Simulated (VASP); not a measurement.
# PtSe2S in VASP: notebook

The runs below take PtSe2S through single point, with PBE+D3(BJ).

Program: VASP 6.6.1. These are calculated values, not measurements. Logs are shortened: lines on timing, memory, paths and dates and some standing lists are left out, and cuts for length are marked.

## 1. The cell of the first run

The cell holds a slab with vacuum, 4 atoms: a = 3.707 Å, b = 3.707 Å, c = 19.649 Å, α = 90.00°, β = 90.00°, γ = 120.00°.

## 2. Single point, PBE+D3(BJ), collinear spin

The input, INCAR:

```
SYSTEM = PtSe2S
ALGO = Normal ; DIPOL = 0.5 0.5 0.339
EDIFF = 1E-6 ; ENCUT = 400
GGA = PE ; GGA_COMPAT = .FALSE.
IDIPOL = 3 ; ISIF = 2
ISMEAR = 0 ; ISPIN = 2
IVDW = 12 ; LASPH = .TRUE.
LCHARG = .FALSE. ; LDIPOL = .TRUE.
LMAXMIX = 4 ; LORBIT = 11
LREAL = .FALSE. ; LWAVE = .FALSE.
MAGMOM = 0 0 0 2 ; NBANDS = 26
NELM = 200 ; NELMDL = -8
PREC = Accurate ; SIGMA = 0.05
```

The input, KPOINTS:

```
k-points
0
G
  9 9 1
  0 0 0
```

The input, POSCAR:

```
PtSe2S
1.0
    3.7070357926      0.0000000000      0.0000000000
   -1.8535178963      3.2103871691      0.0000000000
    0.0000000000      0.0000000000     19.6490807299
Se Pt S
2 1 1
Direct
    0.6666666667      0.3333333333      0.2035718645
    0.3333333333      0.6666666667      0.3383914404
    0.0000000000      0.0000000000      0.2709816524
    1.2222222222     -0.2222222222      0.5424722345
```

Potentials or basis: VASP PAW PBE potentials, release 64 (Se, Pt, S).

Command:

```
$ cat potpaw_PBE.64/Se/POTCAR potpaw_PBE.64/Pt/POTCAR potpaw_PBE.64/S/POTCAR > POTCAR
$ mpirun -np 1 vasp_std > vasp.out
```

OUTCAR:

```text
SYSTEM = PtSe2S
   EDIFF = 1E-6
   ENCUT = 400
   GGA = PE
   ISIF = 2
   ISMEAR = 0
   ISPIN = 2
   IVDW = 12
   LASPH = .TRUE.
   LORBIT = 11
   LREAL = .FALSE.
   NELM = 200
   NELMDL = -8
   PREC = Accurate
 IVDW          = 12

 ion  position               nearest neighbor table
   1  0.667  0.333  0.204-   3 2.52   3 2.52   3 2.52
   2  0.333  0.667  0.338-   3 2.52   3 2.52   3 2.52
   3  0.000  0.000  0.271-   1 2.52   1 2.52   1 2.52   2 2.52   2 2.52   2 2.52
   4  0.222  0.778  0.542-

  LATTYP: Found a hexagonal cell.
 ALAT       =     3.7070357926
 C/A-ratio  =     5.3004831432

  Lattice vectors:

 A1 = (   3.7070357926,   0.0000000000,   0.0000000000)
 A2 = (  -1.8535178963,   3.2103871691,   0.0000000000)
 A3 = (   0.0000000000,   0.0000000000,  19.6490807299)

Analysis of symmetry for initial positions (statically):
=====================================================================
 Subroutine PRICEL returns:
 Original cell was already a primitive cell.

 Routine SETGRP: Setting up the symmetry group for a
 hexagonal supercell.

 Subroutine GETGRP returns: Found  2 space group operations
 (whereof  2 operations were pure point group operations)
 out of a pool of 24 trial point group operations.

The static configuration has the point symmetry C_1h.

Analysis of symmetry for dynamics (positions and initial velocities):
=====================================================================
 Subroutine PRICEL returns:
 Original cell was already a primitive cell.

 Routine SETGRP: Setting up the symmetry group for a
 hexagonal supercell.

 Subroutine GETGRP returns: Found  2 space group operations
 (whereof  2 operations were pure point group operations)
 out of a pool of 24 trial point group operations.

The dynamic configuration has the point symmetry C_1h.

Analysis of structural, dynamic, and magnetic symmetry:
=====================================================================
 Subroutine PRICEL returns:
 Original cell was already a primitive cell.

 Routine SETGRP: Setting up the symmetry group for a
 hexagonal supercell.

 Subroutine GETGRP returns: Found  2 space group operations
 (whereof  2 operations were pure point group operations)
 out of a pool of 24 trial point group operations.

The overall configuration has the point symmetry C_1h.

 Subroutine INISYM returns: Found  2 space group operations
 (whereof  2 operations are pure point group operations),
 and found     1 'primitive' translations

----------------------------------------------------------------------------------------

                                     Primitive cell

  volume of cell :     233.8441

  direct lattice vectors                    reciprocal lattice vectors
     3.707035793  0.000000000  0.000000000     0.269757309  0.155744455  0.000000000
    -1.853517896  3.210387169  0.000000000     0.000000000  0.311488910  0.000000000
     0.000000000  0.000000000 19.649080730     0.000000000  0.000000000  0.050892966

  length of vectors
     3.707035793  3.707035793 19.649080730     0.311488910  0.311488910  0.050892966

  position of ions in fractional coordinates (direct lattice)
     0.666666667  0.333333333  0.203571864
     0.333333333  0.666666667  0.338391440
     0.000000000  0.000000000  0.270981652
     0.222222222  0.777777778  0.542472235

  ion indices of the primitive-cell ions
   primitive index   ion index
                 1           1
                 2           2
                 3           3
                 4           4

----------------------------------------------------------------------------------------

 KPOINTS: k-points

Automatic generation of k-mesh.
 Grid dimensions read from file:
 generate k-points for:    9    9    1

 Generating k-lattice:

  Cartesian coordinates                     Fractional coordinates (reciprocal lattice)
     0.029973034  0.017304939  0.000000000     0.111111111 -0.000000000  0.000000000
     0.000000000  0.034609879  0.000000000     0.000000000  0.111111111  0.000000000
     0.000000000  0.000000000  0.050892966     0.000000000  0.000000000  1.000000000

  Length of vectors
     0.034609879  0.034609879  0.050892966

  Shift w.r.t. Gamma in fractional coordinates (k-lattice)
     0.000000000  0.000000000  0.000000000

 Subroutine IBZKPT returns following result:
 ===========================================

 Found     25 irreducible k-points:

 Following reciprocal coordinates:
            Coordinates               Weight
  0.000000  0.000000  0.000000      1.000000
  0.111111 -0.000000  0.000000      4.000000
 -0.111111  0.111111  0.000000      2.000000
  0.222222  0.000000  0.000000      4.000000
 -0.222222  0.222222  0.000000      2.000000
  0.333333  0.000000  0.000000      4.000000
[... 16 lines left out ...]
 -0.222222 -0.444444  0.000000      4.000000
  0.444444  0.333333  0.000000      4.000000
   k-points           NKPTS =     25   k-points in BZ     NKDIM =     25   number of bands    NBANDS=     26
   number of dos      NEDOS =    301   number of ions     NIONS =      4
   total plane-waves  NPLWV =  73728
   dimension x,y,z NGX =    24 NGY =   24 NGZ =  128
   dimension x,y,z NGXF=    48 NGYF=   48 NGZF=  256
   ions per type =               2   1   1
   NGX,Y,Z   is equivalent  to a cutoff of  10.76, 10.76, 10.83 a.u.
   NGXF,Y,Z  is equivalent  to a cutoff of  21.53, 21.53, 21.66 a.u.
 SYSTEM =  PtSe2S
   PREC   = accura    normal or accurate (medium, high low for compatibility)
   ISTART =      0    job   : 0-new  1-cont  2-samecut
   ICHARG =      2    charge: 1-file 2-atom 10-const
   ISPIN  =      2    spin polarized calculation?
   LNONCOLLINEAR =      F non collinear calculations
   LSORBIT =      F    spin-orbit coupling
   LASPH  =      T    aspherical Exc in radial PAW
   ENCUT  =  400.0 eV  29.40 Ry    5.42 a.u.   6.05  6.05 32.04*2*pi/ulx,y,z
   NELM   =    200;   NELMIN=  2; NELMDL= -8     # of ELM steps
   EDIFF  = 0.1E-05   stopping-criterion for ELM
   LREAL  =      F    real-space projection
   EDIFFG = 0.1E-04   stopping-criterion for IOM
   NSW    =      0    number of steps for IOM
   IBRION =     -1    ionic relax: 0-MD 1-quasi-New 2-CG
   NFREE  =      0    steps in history (QN), initial steepest desc. (CG)
   ISIF   =      2    stress and relaxation
   ISYM   =      2    0-nonsym 1-usesym 2-fastsym
   POTIM  = 0.5000    time-step for ionic-motion
   TEBEG  =    0.0;   TEEND  =   0.0 temperature during run
   PSTRESS=    0.0 pullay stress
   NELECT =      28.0000    total number of electrons
   NUPDOWN=      -1.0000    fix difference up-down
   EMIN   =  10.00;   EMAX   =-10.00  energy-range for DOS
   EFERMI =   0.00;   METHOD = LEGACY
   ISMEAR =     0;   SIGMA  =   0.05  broadening in eV -4-tet -1-fermi 0-gaus
   EFERMI_NEDOS =   21; number of points for ismear=-14 and -15
   IALGO  =     38    algorithm
   IMIX   =      4    mixing-type and parameters
     AMIX     =   0.40;   BMIX     =  1.00
     AMIX_MAG =   1.60;   BMIX_MAG =  1.00
  volume/ion in A,a.u.               =      58.46       394.51
  Fermi-wavevector in a.u.,A,eV,Ry     =   0.806898  1.524816  8.858543  0.651085
  Thomas-Fermi vector in A             =   1.915417
   LORBIT       =     11    0 simple, 1 ext, 2 COOP (PROOUT), +10 PAW based schemes
   GGA     = PE    functional components
   LHFCALC =     F    Hartree Fock is set to
   AEXX    =    0.0000 exact exchange contribution
   IVDW    =    12    specifies the selected vdW correction
   LEPSILON=     F    determine dielectric tensor
   LRPA    =     F    only Hartree local field effects (RPA)
 spin polarized calculation
 Gauss-broadening in eV      SIGMA  =   0.05
  energy-cutoff  :      400.00
  volume of cell :      233.84
 maximum number of plane-waves:      4308
   NGX = 13   NGY = 13   NGZ = 65

 dipolmoment           0.000000      0.000000     -0.012028 electrons x Angstroem

 number of electron      28.0000001 magnetization       2.0002930

 dipolmoment           0.000000      0.000000      0.051813 electrons x Angstroem

 Free energy of the ion-electron system (eV)
  ---------------------------------------------------
  ext. energy  EPLUGINS =         0.00000000
  ---------------------------------------------------
  free energy    TOTEN  =       -15.84572169 eV

  energy without entropy =      -15.84163404  energy(sigma->0) =      -15.84367786

 E-fermi :  -1.7823     XC(G=0):  -4.6242

 val. band max:       -1.8668037602   @ k =   0.1111  -0.0000   0.0000
 cond. band min:      -1.7812366915   @ k =   0.4444   0.3333   0.0000
 fundamental gap:      0.0855670688
 Fermi energy:        -1.7823208275

 spin component 1

 k-point     1 :       0.0000    0.0000    0.0000
  band No.  band energies     occupation
      1     -16.2896      1.00000
      2     -14.5242      1.00000
      3     -14.1345      1.00000
      4      -7.3895      1.00000
      5      -7.3360      1.00000
      6      -7.3349      1.00000
[... 685 lines left out ...]
     25       7.2859      0.00000
     26       7.5476      0.00000

 [... further k-points ...]

 spin component 2

 k-point     1 :       0.0000    0.0000    0.0000
  band No.  band energies     occupation
      1     -16.2786      1.00000
      2     -14.5103      1.00000
      3     -12.2446      1.00000
      4      -7.3771      1.00000
      5      -7.3297      1.00000
      6      -7.3296      1.00000
[... 685 lines left out ...]
     25       7.5696      0.00000
     26       7.8816      0.00000

 [... further k-points ...]

------------------------ aborting loop because EDIFF is reached ----------------------------------------

 vacuum level on the upper side and lower side of the slab       (xc-potential included)         0.379        -0.384

 Edisp (eV)   -1.06077

 E8    (eV) :    -0.4683

  FORCE on cell =-STRESS in cart. coord.  units (eV):
  Direction    XX          YY          ZZ          XY          YZ          ZX
  --------------------------------------------------------------------------------------
  -------------------------------------------------------------------------------------
  Total      -1.24252    -1.23382    -0.60164     0.00753    -0.01728     0.02993
  in kB      -8.51310    -8.45351    -4.12214     0.05161    -0.11840     0.20508
  external pressure =       -7.03 kB  Pullay stress =        0.00 kB

 VOLUME and BASIS-vectors are now :
 -----------------------------------------------------------------------------
  energy-cutoff  :      400.00
  volume of cell :      233.84
      direct lattice vectors                 reciprocal lattice vectors
     3.707035793  0.000000000  0.000000000     0.269757309  0.155744455  0.000000000
    -1.853517896  3.210387169  0.000000000     0.000000000  0.311488910  0.000000000
     0.000000000  0.000000000 19.649080730     0.000000000  0.000000000  0.050892966

 POSITION                                       TOTAL-FORCE (eV/Angst)
 -----------------------------------------------------------------------------------
      1.85352      1.07013      4.00000         0.000632     -0.000365     -0.006178
     -0.00000      2.14026      6.64908        -0.008030      0.004636      0.059313
      0.00000      0.00000      5.32454        -0.000363      0.000210      0.065135
     -0.61784      2.49697     10.65908         0.007761     -0.004481     -0.118270
 -----------------------------------------------------------------------------------
    total drift:                               -0.000011      0.000007      0.000834

  FREE ENERGIE OF THE ION-ELECTRON SYSTEM (eV)
  ---------------------------------------------------
  free  energy   TOTEN  =       -16.9064872298 eV

  energy  without entropy=      -16.9023995805  energy(sigma->0) =      -16.90444341

 vacuum level on the upper side and lower side of the slab         4.197         3.409

 total charge

# of ion       s       p       d       tot
------------------------------------------
    1        1.477   2.250   0.057   3.783
    2        1.480   2.239   0.057   3.776
    3        0.677   0.699   7.995   9.371
    4        1.405   2.069   0.000   3.473
--------------------------------------------------
tot          5.039   7.257   8.109  20.404

 magnetization (x)

# of ion       s       p       d       tot
------------------------------------------
    1        0.000   0.009  -0.000   0.009
    2        0.001   0.011   0.000   0.012
    3       -0.000   0.002   0.006   0.008
    4        0.030   1.151   0.000   1.181
--------------------------------------------------
tot          0.031   1.173   0.006   1.210
```

Wall time 8 min (1 thread of Oxide Virtual Turin-like, shared host); peak memory 0.39 GiB.

What came out:

| Property | Result |
| --- | --- |
| Free energy | -16.9065 eV |
| Largest force | 0.119 eV/Å |
| Band gap on the k mesh | zero (filled and empty bands overlap) |
| Net moment | 2.00 μB per cell |
| Site moments | Se +0.01; Pt +0.01; S +1.18 μB |
| Valence electrons inside the program's atomic spheres | Se 3.78; Pt 9.37; S 3.47 |
| Dispersion energy per atom | -0.265 eV |

Forces on the atoms (eV/Å):
```
Se   0.001  0.000 -0.006
Se  -0.008  0.005  0.059
Pt   0.000  0.000  0.065
S    0.008 -0.004 -0.118
```

Levels at points of the mesh, in eV from the Fermi level:
Spin up:
```csv
k point,band 13,band 14,band 15,band 16,band 17,band 18
"(0.00, 0.00, 0.00)",-0.46,-0.42,-0.42,2.50,2.50,4.22
```
Spin down:
| k point | band 11 | band 12 | band 13 | band 14 | band 15 | band 16 |
| --- | --- | --- | --- | --- | --- | --- |
| (0.00, 0.00, 0.00) | -0.45 | -0.45 | -0.21 | 1.35 | 1.35 | 2.51 |

Caveat: spin-orbit coupling is left out, which moves the levels of the heavy elements.

## 3. Single point, PBE+D3(BJ), collinear spin

The input, INCAR:

```
SYSTEM = PtSe2S
PREC     = Accurate       ! precision mode
ENCUT    = 400            ! plane-wave cutoff, eV
EDIFF    = 1E-6           ! SCF threshold, eV
ISMEAR   = 0              ! smearing method
SIGMA    = 0.05           ! smearing width, eV
LREAL    = .False.        ! projectors in reciprocal space
LASPH    = .True.         ! aspherical terms in the spheres
NELM     = 200            ! most SCF steps
ALGO     = Normal         ! electronic algorithm
ISIF     = 2              ! what is computed and relaxed
LWAVE    = .False.        ! write WAVECAR
LCHARG   = .False.        ! write CHGCAR
ISPIN    = 2              ! spin polarisation
MAGMOM   = 0 0 0 2        ! initial moments
LORBIT   = 11             ! projections on sites
LMAXMIX  = 4              ! l up to which the mixer works
LDIPOL   = .True.       
IDIPOL   = 3            
DIPOL    = 0.5 0.5 0.318
GGA      = PE             ! functional
IVDW     = 12             ! dispersion correction
NBANDS   = 26             ! bands
GGA_COMPAT= .False.      
NELMDL   = -8
```

The input, KPOINTS:

```
Automatic mesh
0
Gamma
  9 9 1
  0 0 0
```

Changes to POSCAR since step 2:

```diff
@@ -11,2 +11,2 @@
     0.0000000000      0.0000000000      0.2709816524
-    1.2222222222     -0.2222222222      0.5424722345
+    0.7777777778      0.2222222222      0.4610434887
```

Potentials or basis: VASP PAW PBE potentials, release 64 (Se, Pt, S).

Command:

```
$ cat potpaw_PBE.64/Se/POTCAR potpaw_PBE.64/Pt/POTCAR potpaw_PBE.64/S/POTCAR > POTCAR
$ mpirun -np 1 vasp_std > vasp.out
```

Run time: 9.1 min. Hardware: 1 thread of Oxide Virtual Turin-like, shared host; peak memory 0.37 GiB.

It converged, with:

```yaml
Free_energy: -17.3522 eV
Largest_force: 0.613 eV/Å
Net_moment: 1.65 μB per cell
Site_moments: Se +0.06, +0.03; Pt +0.05; S +0.91 μB
Valence_electrons_inside_the_program's_atomic_spheres: Se 3.78, 3.72; Pt 9.39; S 3.49
Dispersion_energy_per_atom: -0.304 eV
```

Forces on the atoms (eV/Å):
```
Se   0.088 -0.051 -0.087
Se  -0.065  0.038  0.564
Pt   0.043 -0.025  0.131
S   -0.066  0.038 -0.608
```

Levels at points of the mesh, in eV from the Fermi level:
Spin up:
```csv
k point,band 13,band 14,band 15,band 16,band 17,band 18
"(0.00, 0.00, 0.00)",-0.20,-0.09,-0.04,2.40,2.45,4.38
```
Spin down:
| k point | band 11 | band 12 | band 13 | band 14 | band 15 | band 16 |
| --- | --- | --- | --- | --- | --- | --- |
| (0.00, 0.00, 0.00) | -0.68 | -0.57 | 0.57 | 1.14 | 1.32 | 2.44 |

Caveat: spin-orbit coupling is left out, which moves the levels of the heavy elements.

## 4. Single point, PBE+D3(BJ), collinear spin

The input, INCAR:

```
SYSTEM = PtSe2S
  PREC = Accurate
  ENCUT = 400
  EDIFF = 1E-6
  ISMEAR = 0
  SIGMA = 0.05
  LREAL = .FALSE.
  LASPH = .TRUE.
  NELM = 200
  ALGO = Normal
  ISIF = 2
  LWAVE = .FALSE.
  LCHARG = .FALSE.
  ISPIN = 2
  MAGMOM = 0 0 0 2
  LORBIT = 11
  LMAXMIX = 4
  LDIPOL = .TRUE.
  IDIPOL = 3
  DIPOL = 0.5 0.5 0.330
  GGA = PE
  IVDW = 12
  NBANDS = 26
  GGA_COMPAT = .FALSE.
  NELMDL = -8
```

The input, KPOINTS:

```
Automatic mesh
0
G
  9 9 1
  0 0 0
```

Changes to POSCAR since step 3:

```diff
@@ -11,2 +11,2 @@
     0.0000000000      0.0000000000      0.2709816524
-    0.7777777778      0.2222222222      0.4610434887
+    0.7777777778      0.2222222222      0.5068471582
```

Command:

```
$ cat potpaw_PBE.64/Se/POTCAR potpaw_PBE.64/Pt/POTCAR potpaw_PBE.64/S/POTCAR > POTCAR
$ mpirun -np 1 vasp_std > vasp.out
```

Wall time 8.6 min (1 thread of Oxide Virtual Turin-like, shared host); peak memory 0.38 GiB.

The run converged. Its results:

```yaml
Free_energy: -17.0113 eV
Largest_force: 0.230 eV/Å
Band_gap_on_the_k_mesh: zero (filled and empty bands overlap)
Net_moment: 2.00 μB per cell
Site_moments: Se +0.02, +0.03; Pt +0.01; S +1.16 μB
Valence_electrons_inside_the_program's_atomic_spheres: Se 3.78, 3.77; Pt 9.37; S 3.48
Dispersion_energy_per_atom: -0.280 eV
```

Forces in eV/Å, atoms in the order of the input:
```
Se   0.000  0.000 -0.024
Se  -0.012  0.007  0.148
Pt   0.015 -0.008  0.105
S   -0.003  0.002 -0.230
```

Levels at points of the mesh, in eV from the Fermi level:
Spin up:
| k point | band 12 | band 13 | band 14 | band 15 | band 16 | band 17 | band 18 | band 19 |
| --- | --- | --- | --- | --- | --- | --- | --- | --- |
| (0.00, 0.00, 0.00) | -0.71 | -0.69 | -0.38 | -0.37 | 2.28 | 2.28 | 4.07 | 4.83 |
Spin down:
```csv
k point,band 11,band 12,band 13,band 14,band 15,band 16
"(0.00, 0.00, 0.00)",-0.67,-0.66,-0.02,1.29,1.30,2.30
```

Caveat: spin-orbit coupling is left out, which moves the levels of the heavy elements.

## 5. Overview

| cell | gap on the mesh (eV) | moment (μB) | largest force (eV/Å) |
| --- | --- | --- | --- |
| as given, atomic positions A | none | 2.00 | 0.12 |
| as given, atomic positions B | none | 1.65 | 0.61 |
| as given, atomic positions C | none | 2.00 | 0.23 |

Alike in all rows: task single point; level PBE+D3(BJ); potentials or basis VASP PAW PBE potentials, release 64 (Se, Pt, S); spin collinear; k mesh 9 × 9 × 1; cutoff (eV) 400; smearing gaussian 0.05 eV.

Caveats: spin-orbit coupling is left out, which moves the levels of the heavy elements.

Total energies depend on the potentials used, so only differences within one code and one set of settings carry meaning.

The gap in the log of VASP goes by the Fermi energy; the results here count the filled bands.